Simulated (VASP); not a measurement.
Si3Sb2Te:

```
Si Sb Te
1.0
     4.00000    0.00000    0.00000
    -2.00000    3.46410    0.00000
     0.00000    0.00000    9.65000
Si Sb Te
3 2 1
Cartesian
  0.0000 2.3094 1.5440
  2.0000 1.1547 8.1060
  0.0000 0.0000 4.8250
  0.0000 2.3094 6.3690
  2.0000 1.1547 3.2810
  0.0000 0.0000 0.0000
```

```yaml
Program: VASP 6.6.1
Task: relaxation of cell and atoms
Functional: PBE
Potentials_or_basis: VASP PAW PBE potentials, release 64 (Si, Sb, Te)
Cutoff: 500 eV
k_mesh: 5 × 5 × 2
Occupations: gaussian, width 0.2 eV
Spin: no spin polarisation
```

At the start: pressure 2.5 GPa; volume 22.29 Å³/atom.

**Question.** How do energy, volume and symmetry change on relaxing?

**Answer.** Over 5 steps the energy falls by 48.0 meV/atom and the volume is 22.96 Å³/atom (+3.0 %); space group P-3m1 (No. 164, to 0.1 Å) before and after.

Step by step:
```csv
step,energy change (eV),largest force (eV/Å),pressure (GPa),volume (Å³)
1,0.0000,1.2087,2.45,133.71
2,-0.1725,0.7582,-1.32,140.42
3,-0.1814,0.6474,-2.17,142.34
4,-0.2807,0.2170,-0.60,138.88
5,-0.2882,0.0696,0.04,137.73
```

Final structure:
```
CELL_PARAMETERS angstrom
4.03009 0.00000 0.00000
-2.01505 3.49016 0.00000
0.00000 0.00000 9.79219
ATOMIC_POSITIONS crystal
Si 0.33333 0.66667 0.17612
Si 0.66667 0.33333 0.82388
Si 0.00000 0.00000 0.50000
Sb 0.33333 0.66667 0.66908
Sb 0.66667 0.33333 0.33092
Te 0.00000 0.00000 0.00000
```

Caveat: the k points lie up to 0.36 Å⁻¹ apart in the final cell, too coarse for converged energies and pressures of a metal; the relaxation stopped at a loose force limit of 0.08 eV/Å, so its end isn't a converged minimum.

The PBE cell relaxation behind this (6 atoms in its input) needed 1.9 min of wall time on one MPI rank of Intel Xeon 8481C. The command was `mpirun -np 1 vasp_std > vasp.out`. The host was shared with other jobs.
